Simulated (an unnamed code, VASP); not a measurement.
# Sb: VASP beside the unnamed code

```
Sb
1.0
     2.14560    1.23876    3.65874
    -2.14560    1.23876    3.65874
     0.00000   -2.47753    3.65874
Sb
2
Cartesian
  0.0000 0.0000 2.5897
  0.0000 0.0000 8.3865
```

Alike in both runs: task single point; functional LDA; k mesh 9 × 9 × 9; occupations fermi-dirac, width 0.1 eV; no spin polarisation.

|  | VASP | unnamed code |
| --- | --- | --- |
| version | VASP 6.6.1 | unnamed code |
| potentials or method | VASP PAW LDA potentials, release 64 (Sb), cutoff 520 eV | plane waves (500 eV) with PAW, scalar-relativistic |
| valence electrons in the cell | 10 | 30 |

|  | VASP | unnamed code | unnamed code less VASP |
| --- | --- | --- | --- |
| pressure (GPa) | 0.3 | 0.0 | -0.29 |
| traceless stress, the component that is largest in VASP (GPa) | -0.06 | 0.00 | +0.056 |

LDA's correlation is that of Perdew and Zunger in VASP and of Perdew and Wang (1992) in the unnamed code. VASP's potentials hold 10 valence electrons a cell and the unnamed code's 30, so a difference there can come from the potentials and not from the codes.

Spin-orbit coupling is off throughout.

How long it took:

- unnamed code: 5.2 s of wall time on 2 threads of an Intel Xeon Platinum 8259CL (Skylake/Cascade Lake), started by `dft run input.yaml --threads 2 --pin off --max-ram 5120MiB --backend cpu --events-out ev --progress --plain --runs-dir out`.

Each time is that of a single run on a shared host, so it is rough. A run may also have computed things that aren't shown. The unnamed code was a development build. These times show the scale of the cost.
